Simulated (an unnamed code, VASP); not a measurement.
**SiC in VASP and in the unnamed code**

```xyz
8
Lattice="3.0940 0.0000 0.0000 -1.5470 2.6794 0.0000 0.0000 0.0000 10.1288" Properties=species:S:1:pos:R:3 pbc="T T T"
Si    1.5470    0.8931    9.4992
Si    0.0000    1.7863    4.4348
Si    0.0000    0.0000    6.9676
Si    0.0000    0.0000    1.9032
C     1.5470    0.8931    7.5946
C     0.0000    1.7863    2.5302
C     0.0000    0.0000    5.0689
C     0.0000    0.0000    0.0045
```

Alike in both runs: task single point; functional PBE; k mesh 10 × 10 × 3; occupations fermi-dirac, width 0.01 eV; no spin polarisation.

|  | VASP | unnamed code |
| --- | --- | --- |
| version | VASP 6.6.1 | unnamed code |
| potentials or method | VASP PAW PBE potentials, release 64 (Si, C) | plane-wave PAW DFT |
| plane-wave cutoff (eV) | 600 | 420 |
| valence electrons in the cell | 32 | 32 |

|  | VASP | unnamed code | unnamed code less VASP |
| --- | --- | --- | --- |
| gap on the k mesh at the Fermi level (eV) | 2.22 | 2.22 | +0.001 |

Cost of the runs:

|  | VASP | unnamed code |
| --- | --- | --- |
| wall time | not given | 3.7 s |
| run on | 1 core | 4 threads |
| processor | Intel Xeon Platinum 8259CL (Skylake/Cascade Lake) | AMD EPYC 7R13 (Zen 3) |
| launch command | `mpirun -np 1 vasp_std > vasp.out` | `dft run input.yaml --threads 4 --pin off --max-ram 42393MiB --backend cpu --events-out ev --progress --plain --runs-dir out` |

Each time is that of a single run on a shared host, so it is rough. A time includes anything else that the run computed. The unnamed code was a development build.
